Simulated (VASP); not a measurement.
# P in VASP: a series of runs

The runs below take P through relaxation of cell and atoms, single point, with r2SCAN, r2SCANh.

Program: VASP 6.6.1. These are calculated values, not measurements. Logs are shortened: lines on timing, memory, paths and dates and some standing lists are left out, and cuts for length are marked.

## 1. The cell of the first run

The cell holds a slab with vacuum, 4 atoms: a = 4.627 Å, b = 3.304 Å, c = 27.820 Å, α = 90.00°, β = 90.00°, γ = 90.00°.

## 2. Relaxation of cell and atoms, r2SCAN

File POSCAR:

```
P
1.0
    4.6269987516      0.0000000000      0.0000000000
    0.0000000000      3.3037716467      0.0000000000
    0.0000000000      0.0000000000     27.8195791164
P
4
Direct
    0.0889205823      0.0000000000      0.3793418306
    0.4110794177      0.5000000000      0.3793418306
    0.5889205823      0.5000000000      0.3036303999
    0.9110794177      0.0000000000      0.3036303999
```

File INCAR.step1:

```
SYSTEM = P
ALGO = Normal
DIPOL = 0.5 0.5 0.341
EDIFF = 1E-5
EDIFFG = -0.005
ENCUT = 550
GGA = PE
GGA_COMPAT = .False.
IBRION = 2
IDIPOL = 3
ISIF = 3
ISMEAR = -1
LASPH = .True.
LATTICE_CONSTRAINTS = .TRUE. .TRUE. .FALSE.
LCHARG = .False.
LDIPOL = .True.
LREAL = .False.
LWAVE = .True.
NELM = 120
NELMDL = -8
NELMIN = 4
NSW = 100
PREC = Accurate
SIGMA = 0.02
```

File INCAR.step2:

```
SYSTEM = P
ALGO = Normal
DIPOL = 0.5 0.5 0.341
EDIFF = 1E-7
EDIFFG = -0.005
ENCUT = 550
GGA_COMPAT = .False.
IBRION = 2
IDIPOL = 3
ISIF = 3
ISMEAR = -1
ISTART = 1
LASPH = .True.
LATTICE_CONSTRAINTS = .TRUE. .TRUE. .FALSE.
LCHARG = .False.
LDIPOL = .True.
LMIXTAU = .True.
LREAL = .False.
LWAVE = .False.
METAGGA = R2SCAN
NELM = 120
NELMIN = 4
NSW = 80
PREC = Accurate
SIGMA = 0.02
```

File KPOINTS:

```
k-points
0
Gamma
  6 8 1
  0 0 0
```

Potentials or basis: VASP PAW PBE potentials, release 64 (P).

Started as:

```bash
cat potpaw_PBE.64/P/POTCAR > POTCAR
cp INCAR.step1 INCAR
mpirun -np 1 vasp_std > vasp.out
cp INCAR.step2 INCAR
mpirun -np 1 vasp_std > vasp.out
```

OUTCAR:

```text
SYSTEM = P
   EDIFF = 1E-7
   EDIFFG = -0.005
   ENCUT = 550
   IBRION = 2
   ISIF = 3
   ISMEAR = -1
   ISTART = 1
   LASPH = .True.
   LREAL = .False.
   METAGGA = R2SCAN
   NELM = 120
   NELMIN = 4
   NSW = 80
   PREC = Accurate

 ion  position               nearest neighbor table
   1  0.089  0.000  0.379-   2 2.23   2 2.23   4 2.26
   2  0.411  0.500  0.379-   1 2.23   1 2.23   3 2.26
   3  0.589  0.500  0.304-   4 2.23   4 2.23   2 2.26
   4  0.911  0.000  0.304-   3 2.23   3 2.23   1 2.26

  LATTYP: Found a simple orthorhombic cell.
 ALAT       =     3.3037716467
 B/A-ratio  =     1.4005201468
 C/A-ratio  =     8.4205514459

  Lattice vectors:

 A1 = (   0.0000000000,  -3.3037716467,   0.0000000000)
 A2 = (   4.6269987516,   0.0000000000,   0.0000000000)
 A3 = (   0.0000000000,   0.0000000000,  27.8195791164)

Analysis of symmetry for initial positions (statically):
=====================================================================
 Subroutine PRICEL returns:
 Original cell was already a primitive cell.

 Routine SETGRP: Setting up the symmetry group for a
 simple orthorhombic supercell.

 Subroutine GETGRP returns: Found  8 space group operations
 (whereof  2 operations were pure point group operations)
 out of a pool of  8 trial point group operations.

The static configuration has the point symmetry C_1h.
 The point group associated with its full space group is D_2h.

Analysis of symmetry for dynamics (positions and initial velocities):
=====================================================================
 Subroutine PRICEL returns:
 Original cell was already a primitive cell.

 Routine SETGRP: Setting up the symmetry group for a
 simple orthorhombic supercell.

 Subroutine GETGRP returns: Found  8 space group operations
 (whereof  2 operations were pure point group operations)
 out of a pool of  8 trial point group operations.

The dynamic configuration has the point symmetry C_1h.
 The point group associated with its full space group is D_2h.

 Subroutine INISYM returns: Found  8 space group operations
 (whereof  2 operations are pure point group operations),
 and found     1 'primitive' translations

----------------------------------------------------------------------------------------

                                     Primitive cell

  volume of cell :     425.2653

[... 110 lines left out ...]
  Thomas-Fermi vector in A             =   1.639154
   LORBIT       =      0    0 simple, 1 ext, 2 COOP (PROOUT), +10 PAW based schemes
   METAGGA = R2SCAN    functional components
   LHFCALC =     F    Hartree Fock is set to
   AEXX    =    0.0000 exact exchange contribution
   IVDW    =     0    specifies the selected vdW correction
   LEPSILON=     F    determine dielectric tensor
   LRPA    =     F    only Hartree local field effects (RPA)
 conjugate gradient relaxation of ions
 non-spin polarized calculation
  energy-cutoff  :      550.00
  volume of cell :      425.27
 maximum number of plane-waves:     12514
 NGX is ok and might be reduce to    36

--------------------------------------- Ionic step        1  -------------------------------------------

 number of electron      19.9999999 magnetization

 Free energy of the ion-electron system (eV)
  ---------------------------------------------------
  ext. energy  EPLUGINS =         0.00000000
  ---------------------------------------------------
  free energy    TOTEN  =       -35.77302855 eV

  energy without entropy =      -35.77302855  energy(sigma->0) =      -35.77302855

------------------------ aborting loop because EDIFF is reached ----------------------------------------

  FORCE on cell =-STRESS in cart. coord.  units (eV):
  Direction    XX          YY          ZZ          XY          YZ          ZX
  --------------------------------------------------------------------------------------
  -------------------------------------------------------------------------------------
  Total       -1.1542816     -0.9705665     -0.8407376      0.0000000      0.0000000     -0.0000000
  in kB       -4.3487296     -3.6565872     -3.1674597      0.0000000      0.0000000     -0.0000000
  external PRESSURE =      -3.7242588 kB  Pullay stress =       0.0000000 kB
[... 97 lines left out ...]
  FREE ENERGIE OF THE ION-ELECTRON SYSTEM (eV)
  ---------------------------------------------------
  free  energy   TOTEN  =       -35.7879035231 eV

  energy  without entropy=      -35.7879035231  energy(sigma->0) =      -35.78790352

[... ionic steps 4 to 8 ...]

--------------------------------------- Ionic step        9  -------------------------------------------

 number of electron      19.9999997 magnetization

------------------------ aborting loop because EDIFF is reached ----------------------------------------
[... 29 lines left out ...]
  FREE ENERGIE OF THE ION-ELECTRON SYSTEM (eV)
  ---------------------------------------------------
  free  energy   TOTEN  =       -35.7908432011 eV

  energy  without entropy=      -35.7908432011  energy(sigma->0) =      -35.79084320

 dipolmoment           0.000000      0.000000     -0.000000 electrons x Angstroem

--------------------------------------- Ionic step       10  -------------------------------------------

 number of electron      19.9999998 magnetization

------------------------ aborting loop because EDIFF is reached ----------------------------------------
[... 33 lines left out ...]
--------------------------------------- Ionic step       11  -------------------------------------------

 number of electron      19.9999998 magnetization

 dipolmoment           0.000000      0.000000      0.000000 electrons x Angstroem

 Free energy of the ion-electron system (eV)
  ---------------------------------------------------
  ext. energy  EPLUGINS =         0.00000000
  ---------------------------------------------------
  free energy    TOTEN  =       -35.79085625 eV

  energy without entropy =      -35.79085625  energy(sigma->0) =      -35.79085625

 E-fermi :  -2.7513     XC(G=0):  -2.1622

 val. band max:       -3.2050915803   @ k =   0.0000   0.0000   0.0000
 cond. band min:      -2.0849334286   @ k =   0.0000   0.0000   0.0000
 fundamental gap:      1.1201581517
 Fermi energy:        -2.7512643891

 k-point     1 :       0.0000    0.0000    0.0000
  band No.  band energies     occupation
      1     -19.1090      2.00000
      2     -16.4896      2.00000
      3     -12.9201      2.00000
      4      -9.2769      2.00000
      5      -7.9938      2.00000
      6      -7.9709      2.00000
      7      -6.8902      2.00000
      8      -5.2275      2.00000
      9      -4.9138      2.00000
     10      -3.2051      2.00000
     11      -2.0849      0.00000
     12      -1.3655      0.00000
     13      -0.2545      0.00000
     14       0.3277      0.00000
[... 354 lines left out ...]
  FREE ENERGIE OF THE ION-ELECTRON SYSTEM (eV)
  ---------------------------------------------------
  free  energy   TOTEN  =       -35.7908562547 eV

  energy  without entropy=      -35.7908562547  energy(sigma->0) =      -35.79085625

 reached required accuracy - stopping structural energy minimisation

 vacuum level on the upper side and lower side of the slab         2.011         2.010
```

Run time: 84 min. Hardware: 1 thread of Intel Xeon Platinum 8559C (Emerald Rapids), shared host; peak memory 0.66 GiB.

What came out:

```
Free energy                           : -35.7909 eV
Relaxed cell                          : a = 4.627 Å, b = 3.284 Å, c = 27.820 Å, α = 90.00°, β = 90.00°, γ = 90.00°
Space group after relaxing (to 0.1 Å) : Pmna (No. 53)
Energy gained by relaxing             : 4.5 meV/atom
Ionic steps                           : 11
Band gap on the k mesh                : 1.12 eV
```

Forces in eV/Å, atoms in the order of the input:
```
P    0.002  0.000  0.000
P   -0.002  0.000  0.000
P    0.002  0.000  0.000
P   -0.002  0.000  0.000
```

The path:
| step | energy change (eV) | largest force (eV/Å) | pressure (GPa) | volume (Å³) |
| --- | --- | --- | --- | --- |
| 1 | 0.0000 | 0.3567 | -0.37 | 425.27 |
| 2 | -0.0054 | 0.2790 | 0.27 | 414.44 |
| 3 | -0.0149 | 0.1176 | -0.03 | 419.15 |
| 4 | -0.0168 | 0.0400 | 0.00 | 419.94 |
| 5 | -0.0171 | 0.0320 | 0.01 | 420.31 |
| 6 | -0.0174 | 0.0171 | 0.01 | 420.90 |
| 7 | -0.0177 | 0.0187 | 0.00 | 422.29 |
| 8 | -0.0178 | 0.0242 | -0.02 | 423.11 |
| 9 | -0.0178 | 0.0071 | -0.01 | 422.78 |
| 10 | -0.0178 | 0.0009 | 0.01 | 422.60 |
| 11 | -0.0178 | 0.0025 | 0.00 | 422.67 |

Final structure:
```
P
1.0
     4.62689    0.00000    0.00000
     0.00000    3.28372    0.00000
     0.00000    0.00000   27.81958
P
4
Direct
  0.09196 0.00000 0.37878
  0.40804 0.50000 0.37878
  0.59196 0.50000 0.30420
  0.90804 0.00000 0.30420
```

Levels at points of the mesh, in eV from the valence-band top:
| k point | band 6 | band 7 | band 8 | band 9 | band 10 | band 11 | band 12 | band 13 | band 14 |
| --- | --- | --- | --- | --- | --- | --- | --- | --- | --- |
| (0.00, 0.00, 0.00) | -4.77 | -3.69 | -2.02 | -1.71 | 0.00 | 1.12 | 1.84 | 2.95 | 3.53 |
| (0.50, 0.00, 0.00) | -3.05 | -2.86 | -2.86 | -1.45 | -1.45 | 2.39 | 2.39 | 4.00 | 4.00 |
| (0.00, 0.50, 0.00) | -5.38 | -2.90 | -2.90 | -2.03 | -2.03 | 1.47 | 1.47 | 2.51 | 2.51 |
| (0.50, 0.50, 0.00) | -5.32 | -4.72 | -4.72 | -1.15 | -1.15 | 2.61 | 2.61 | 4.08 | 4.08 |

Caveat: the relaxation moved the vacuum too, so the length across it says nothing of the material; the PAW data sets were made with another functional, which shifts forces and pressure a little.

## 3. Single point, r2SCANh

This run uses another cell than the first one.

File POSCAR:

```
P
1.0
    4.6274954316      0.0000000000      0.0000000000
    0.0000000000      3.2918635005      0.0000000000
    0.0000000000      0.0000000000     27.8195791164
P
4
Direct
    0.0912379300      0.0000000000      0.3789328423
    0.4087620700      0.5000000000      0.3789328423
    0.5912379300      0.5000000000      0.3040393882
    0.9087620700      0.0000000000      0.3040393882
```

File INCAR.step1:

```
SYSTEM = P
ALGO     = Normal         ! electronic algorithm
DIPOL    = 0.5 0.5 0.341
EDIFF    = 1E-5           ! SCF threshold, eV
ENCUT    = 440            ! plane-wave cutoff, eV
GGA      = PE             ! functional
GGA_COMPAT= .False.      
IDIPOL   = 3            
ISIF     = 2              ! what is computed and relaxed
ISMEAR   = 0              ! smearing method
LASPH    = .True.         ! aspherical terms in the spheres
LDIPOL   = .True.       
LREAL    = .False.        ! projectors in reciprocal space
LWAVE    = .True.         ! write WAVECAR
NBANDS   = 18             ! bands
NELM     = 120            ! most SCF steps
NELMDL   = -8           
PREC     = Accurate       ! precision mode
SIGMA    = 0.01           ! smearing width, eV
```

File INCAR.step2:

```
SYSTEM = P
AEXX     = 0.1            ! exact-exchange fraction
ALGO     = Normal         ! electronic algorithm
DIPOL    = 0.5 0.5 0.341
EDIFF    = 1E-6           ! SCF threshold, eV
ENCUT    = 440            ! plane-wave cutoff, eV
GGA_COMPAT= .False.      
IDIPOL   = 3            
ISIF     = 2              ! what is computed and relaxed
ISMEAR   = 0              ! smearing method
ISTART   = 1            
LASPH    = .True.         ! aspherical terms in the spheres
LCHARG   = .True.         ! write CHGCAR
LDIPOL   = .True.       
LELF     = .True.         ! ELF
LHFCALC  = .True.         ! exact exchange
LMIXTAU  = .True.       
LREAL    = .False.        ! projectors in reciprocal space
LVACPOTAV= .True.       
LVHAR    = .True.       
LWAVE    = .False.        ! write WAVECAR
METAGGA  = R2SCAN         ! meta-GGA
NBANDS   = 18             ! bands
NELM     = 120            ! most SCF steps
PREC     = Accurate       ! precision mode
PRECFOCK = Normal       
SIGMA    = 0.01           ! smearing width, eV
```

File KPOINTS:

```
k-points
0
Gamma
  4 6 1
  0 0 0
```

Potentials or basis: VASP PAW PBE potentials, release 64 (P).

Started as:

```bash
cat potpaw_PBE.64/P/POTCAR > POTCAR
cp INCAR.step1 INCAR
mpirun -np 1 vasp_std > vasp.out
cp INCAR.step2 INCAR
mpirun -np 1 vasp_std > vasp.out
```

Wall time 74 min (1 thread of AMD EPYC 7R43 (Zen 3), shared host); peak memory 0.43 GiB.

Results (log left out):

```
Free energy            : -36.9764 eV
Largest force          : 0.190 eV/Å
Band gap on the k mesh : 1.63 eV
```

Forces on the atoms (eV/Å):
```
P    0.106  0.000 -0.158
P   -0.106  0.000 -0.158
P    0.106  0.000  0.158
P   -0.106  0.000  0.158
```

Levels at points of the mesh, in eV from the valence-band top:
```
           k point  band 6  band 7  band 8  band 9  band 10  band 11  band 12  band 13  band 14  band 15
(0.00, 0.00, 0.00)   -4.93   -3.75   -2.03   -1.77     0.00     1.63     2.38     3.53     4.15     5.31
(0.50, 0.00, 0.00)   -3.16   -2.89   -2.89   -1.46    -1.46     2.93     2.93     4.59     4.59     4.62
(0.00, 0.50, 0.00)   -5.47   -2.99   -2.99   -2.10    -2.10     2.00     2.00     3.02     3.02     4.71
(0.50, 0.50, 0.00)   -5.42   -4.91   -4.91   -1.20    -1.20     3.17     3.17     4.71     4.71     6.27
```

Caveat: the PAW data sets were made with another functional, which shifts forces and pressure a little.
